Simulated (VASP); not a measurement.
# Ni (Fm-3m) in VASP: further runs

Runs on Ni. Level: r2SCAN. Tasks: single point.

All numbers are computed with VASP 6.6.1; they aren't measurements. Logs are shortened: lines on timing, memory, paths and dates and some standing lists are left out, and cuts for length are marked.

## (1) The cell of the first run

It takes space group Fm-3m (No. 225, cubic). The conventional cell has a = 3.479 Å, b = 3.479 Å, c = 3.479 Å, α = 90.00°, β = 90.00°, γ = 90.00°. Ni (site symmetry m-3m) has 12 Ni at 2.46 Å within 3.2 Å.

## (2) Single point, r2SCAN

POSCAR reads:

```
Ni
1.0
    0.0000000000      1.7394161781      1.7394161781
    1.7394161781      0.0000000000      1.7394161781
    1.7394161781      1.7394161781      0.0000000000
Ni
1
Direct
    0.0000000000      0.0000000000      0.0000000000
```

INCAR.step1 reads:

```
SYSTEM = Ni
PREC = Accurate
ENCUT = 520
ISMEAR = 0
SIGMA = 0.05
LREAL = .FALSE.
LASPH = .TRUE.
NELM = 80
NBANDS = 11
GGA = PE
ALGO = Normal
EDIFF = 1E-4
LWAVE = .TRUE.
LCHARG = .FALSE.
```

INCAR.step2 reads:

```
SYSTEM = Ni
PREC = Accurate
ENCUT = 520
EDIFF = 1E-6
ISMEAR = 0
SIGMA = 0.05
LREAL = .FALSE.
LASPH = .TRUE.
NELM = 80
ALGO = Normal
ISIF = 2
LWAVE = .FALSE.
LCHARG = .TRUE.
METAGGA = R2SCAN
LMIXTAU = .TRUE.
LELF = .TRUE.
LVHAR = .TRUE.
NBANDS = 11
ISTART = 1
```

KPOINTS reads:

```
regular mesh
0
G
  20 20 20
  0 0 0
```

Potentials or basis: VASP PAW PBE potentials, release 64 (Ni).

On the command line:

```
$ cat potpaw_PBE.64/Ni/POTCAR > POTCAR
$ cp INCAR.step1 INCAR
$ mpirun -np 1 vasp_std > vasp.out
$ cp INCAR.step2 INCAR
$ mpirun -np 1 vasp_std > vasp.out
```

OUTCAR:

```text
SYSTEM = Ni
   PREC = Accurate
   ENCUT = 520
   EDIFF = 1E-6
   ISMEAR = 0
   LREAL = .FALSE.
   LASPH = .TRUE.
   NELM = 80
   ISIF = 2
   METAGGA = R2SCAN
   ISTART = 1

 ion  position               nearest neighbor table
   1  0.000  0.000  0.000-

  LATTYP: Found a face centered cubic cell.
 ALAT       =     3.4788323562

  Lattice vectors:

 A1 = (   0.0000000000,   1.7394161781,   1.7394161781)
 A2 = (   1.7394161781,   0.0000000000,   1.7394161781)
 A3 = (   1.7394161781,   1.7394161781,   0.0000000000)

Analysis of symmetry for initial positions (statically):
=====================================================================
 Subroutine PRICEL returns:
 Original cell was already a primitive cell.

 Routine SETGRP: Setting up the symmetry group for a
 face centered cubic supercell.

 Subroutine GETGRP returns: Found 48 space group operations
 (whereof 48 operations were pure point group operations)
 out of a pool of 48 trial point group operations.

The static configuration has the point symmetry O_h .

Analysis of symmetry for dynamics (positions and initial velocities):
=====================================================================
 Subroutine PRICEL returns:
 Original cell was already a primitive cell.

 Routine SETGRP: Setting up the symmetry group for a
 face centered cubic supercell.

 Subroutine GETGRP returns: Found 48 space group operations
 (whereof 48 operations were pure point group operations)
 out of a pool of 48 trial point group operations.

The dynamic configuration has the point symmetry O_h .

 Subroutine INISYM returns: Found 48 space group operations
 (whereof 48 operations are pure point group operations),
 and found     1 'primitive' translations

----------------------------------------------------------------------------------------

                                     Primitive cell

  volume of cell :      10.5254

  direct lattice vectors                    reciprocal lattice vectors
     0.000000000  1.739416178  1.739416178    -0.287452771  0.287452771  0.287452771
     1.739416178  0.000000000  1.739416178     0.287452771 -0.287452771  0.287452771
     1.739416178  1.739416178  0.000000000     0.287452771  0.287452771 -0.287452771

  length of vectors
     2.459905950  2.459905950  2.459905950     0.497882804  0.497882804  0.497882804

  position of ions in fractional coordinates (direct lattice)
     0.000000000  0.000000000  0.000000000

  ion indices of the primitive-cell ions
   primitive index   ion index
                 1           1

[... 77 lines left out ...]
   ISIF   =      2    stress and relaxation
   ISYM   =      2    0-nonsym 1-usesym 2-fastsym
   POTIM  = 0.5000    time-step for ionic-motion
   TEBEG  =    0.0;   TEEND  =   0.0 temperature during run
   PSTRESS=    0.0 pullay stress
   NELECT =      10.0000    total number of electrons
   NUPDOWN=      -1.0000    fix difference up-down
   EMIN   =  10.00;   EMAX   =-10.00  energy-range for DOS
   EFERMI =   0.00;   METHOD = LEGACY
   ISMEAR =     0;   SIGMA  =   0.05  broadening in eV -4-tet -1-fermi 0-gaus
   EFERMI_NEDOS =   21; number of points for ismear=-14 and -15
   IALGO  =     38    algorithm
   IMIX   =      4    mixing-type and parameters
     AMIX     =   0.40;   BMIX     =  1.00
     AMIX_MAG =   1.60;   BMIX_MAG =  1.00
  volume/ion in A,a.u.               =      10.53        71.03
  Fermi-wavevector in a.u.,A,eV,Ry     =   1.609390  3.041306 35.240947  2.590137
  Thomas-Fermi vector in A             =   2.705108
   LORBIT       =      0    0 simple, 1 ext, 2 COOP (PROOUT), +10 PAW based schemes
   METAGGA = R2SCAN    functional components
   LHFCALC =     F    Hartree Fock is set to
   AEXX    =    0.0000 exact exchange contribution
   IVDW    =     0    specifies the selected vdW correction
   LEPSILON=     F    determine dielectric tensor
   LRPA    =     F    only Hartree local field effects (RPA)
 non-spin polarized calculation
 Gauss-broadening in eV      SIGMA  =   0.05
  energy-cutoff  :      520.00
  volume of cell :       10.53
 maximum number of plane-waves:       296
   NGX =  9   NGY =  9   NGZ =  9

 number of electron      10.0000000 magnetization

 Free energy of the ion-electron system (eV)
  ---------------------------------------------------
  ext. energy  EPLUGINS =         0.00000000
  ---------------------------------------------------
  free energy    TOTEN  =       -11.82864433 eV

  energy without entropy =      -11.82436844  energy(sigma->0) =      -11.82650638

 E-fermi :   9.4222     XC(G=0): -14.5808

 val. band max:        9.4220792110   @ k =   0.5000   0.1000   0.0000
 cond. band min:       9.4225941824   @ k =  -0.4000   0.3500   0.0500
 fundamental gap:      0.0005149714
 Fermi energy:         9.4221864836

 k-point     1 :       0.0000    0.0000    0.0000
  band No.  band energies     occupation
      1       0.0498      2.00000
      2       7.4800      2.00000
      3       7.4800      2.00000
      4       7.4800      2.00000
      5       8.5674      2.00000
      6       8.5674      2.00000
      7      34.4982      0.00000
      8      39.0837      0.00000
      9      39.0837      0.00000
     10      39.0839      0.00000
     11      41.9456      0.00000
[... 309 lines left out ...]
 k-point    24 :      -0.3500    0.0500    0.0000
  band No.  band energies     occupation
      1       4.2466      2.00000
      2       7.4515      2.00000
      3       7.5201      2.00000
      4       7.5238      2.00000
      5       9.0472      2.00000
      6       9.3987      1.49340
      7      19.5832      0.00000
      8      32.5708      0.00000
      9      35.2743      0.00000
     10      37.4760      0.00000
     11      39.1466      0.00000

 [... further k-points ...]

------------------------ aborting loop because EDIFF is reached ----------------------------------------

  FORCE on cell =-STRESS in cart. coord.  units (eV):
  Direction    XX          YY          ZZ          XY          YZ          ZX
  --------------------------------------------------------------------------------------
  -------------------------------------------------------------------------------------
  Total       -0.1602041     -0.1602041     -0.1602041     -0.0000000     -0.0000000     -0.0000000
  in kB      -24.3861768    -24.3861768    -24.3861768     -0.0000000     -0.0000000     -0.0000000
  external PRESSURE =     -24.3861768 kB  Pullay stress =       0.0000000 kB

 VOLUME and BASIS-vectors are now :
 -----------------------------------------------------------------------------
  energy-cutoff  :      520.00
  volume of cell :       10.53
      direct lattice vectors                 reciprocal lattice vectors
     0.000000000  1.739416178  1.739416178    -0.287452771  0.287452771  0.287452771
     1.739416178  0.000000000  1.739416178     0.287452771 -0.287452771  0.287452771
     1.739416178  1.739416178  0.000000000     0.287452771  0.287452771 -0.287452771

 POSITION                                       TOTAL-FORCE (eV/Angst)
 -----------------------------------------------------------------------------------
      0.00000      0.00000      0.00000         0.000000      0.000000      0.000000
 -----------------------------------------------------------------------------------
    total drift:                                0.000000     -0.000000      0.000000

  FREE ENERGIE OF THE ION-ELECTRON SYSTEM (eV)
  ---------------------------------------------------
  free  energy   TOTEN  =       -11.8286443275 eV

  energy  without entropy=      -11.8243684385  energy(sigma->0) =      -11.82650638
```

OUTCAR.step1:

```text
SYSTEM = Ni
   PREC = Accurate
   ENCUT = 520
   ISMEAR = 0
   LREAL = .FALSE.
   LASPH = .TRUE.
   NELM = 80
[... 552 lines left out ...]
 -----------------------------------------------------------------------------------
      0.00000      0.00000      0.00000        -0.000000     -0.000000      0.000000
 -----------------------------------------------------------------------------------
    total drift:                                0.000000     -0.000000      0.000000

  FREE ENERGIE OF THE ION-ELECTRON SYSTEM (eV)
  ---------------------------------------------------
  free  energy   TOTEN  =        -5.4109855842 eV

  energy  without entropy=       -5.4061015686  energy(sigma->0) =       -5.40854358
```

Run time: 58 s. Hardware: 1 thread of AMD EPYC 9R45 (Zen 5), shared host; peak memory 0.11 GiB.

What came out:

```yaml
Free_energy: -11.8286 eV
Pressure: -2.4 GPa
Band_gap_on_the_k_mesh: zero (bands 5 and 6 overlap by 1.12 eV)
```

Caveat: the PAW data sets were made with another functional, which shifts forces and pressure a little; the run has no spin polarisation.

## (3) Single point, r2SCAN, collinear spin, ferromagnetic start (10.38 Å³/atom)

This run uses another cell than the first one, of 10.38 Å³/atom.

POSCAR reads:

```
Ni
1.0
    0.0000000000      1.7313902923      1.7313902923
    1.7313902923      0.0000000000      1.7313902923
    1.7313902923      1.7313902923      0.0000000000
Ni
1
Direct
    0.0000000000      0.0000000000      0.0000000000
```

INCAR.step1 reads:

```
SYSTEM = Ni
PREC = Accurate
ENCUT = 520
ISMEAR = 0
SIGMA = 0.05
LREAL = .False.
LASPH = .True.
NELM = 150
ISPIN = 2
MAGMOM = 0.93
LMAXMIX = 4
NBANDS = 15
GGA = PE
ALGO = Normal
EDIFF = 1E-4
LWAVE = .True.
LCHARG = .False.
```

INCAR.step2 reads:

```
SYSTEM = Ni
PREC = Accurate
ENCUT = 520
EDIFF = 1E-6
ISMEAR = 0
SIGMA = 0.05
LREAL = .False.
LASPH = .True.
NELM = 150
ALGO = Normal
ISIF = 2
LWAVE = .False.
LCHARG = .False.
ISPIN = 2
MAGMOM = 0.93
LORBIT = 11
LMAXMIX = 4
METAGGA = R2SCAN
LMIXTAU = .True.
NBANDS = 15
ISTART = 1
```

KPOINTS reads:

```
Automatic mesh
0
Gamma
  20 20 20
  0 0 0
```

Potentials or basis: VASP PAW PBE potentials, release 64 (Ni).

On the command line:

```
$ cat potpaw_PBE.64/Ni/POTCAR > POTCAR
$ cp INCAR.step1 INCAR
$ mpirun -np 1 vasp_std > vasp.out
$ cp INCAR.step2 INCAR
$ mpirun -np 1 vasp_std > vasp.out
```

Run time: 2.5 min. Hardware: 1 thread of AMD EPYC 9R45 (Zen 5), shared host; peak memory 0.14 GiB.

Results (log left out):

```
Free energy                                           : -11.9414 eV
Pressure                                              : 3.4 GPa
Net moment                                            : 0.72 μB per cell
Site moments                                          : Ni +0.73 μB
Valence electrons inside the program's atomic spheres : Ni 9.43
```

Levels at points of the mesh, in eV from the Fermi level:
Spin up:
| k point | band 2 | band 3 | band 4 | band 5 | band 6 | band 7 | band 8 | band 9 |
| --- | --- | --- | --- | --- | --- | --- | --- | --- |
| (0.00, 0.00, 0.00) | -3.06 | -3.06 | -3.06 | -1.69 | -1.69 | 24.96 | 29.49 | 29.49 |
| (0.50, 0.00, 0.00) | -2.99 | -2.99 | -1.05 | -1.05 | -0.49 | 5.99 | 23.37 | 26.50 |
| (0.50, 0.50, 0.00) | -4.96 | -0.95 | -0.95 | -0.93 | 2.52 | 9.78 | 15.87 | 15.87 |
Spin down:
```csv
k point,band 2,band 3,band 4,band 5,band 6,band 7
"(0.00, 0.00, 0.00)",-1.74,-1.74,-1.74,-0.94,-0.94,24.70
"(0.50, 0.00, 0.00)",-2.08,-2.08,-0.71,0.19,0.19,6.69
"(0.50, 0.50, 0.00)",-3.94,-0.14,0.57,0.57,2.27,10.13
```

Caveat: the cell stands under pressure; the PAW data sets were made with another functional, which shifts forces and pressure a little.
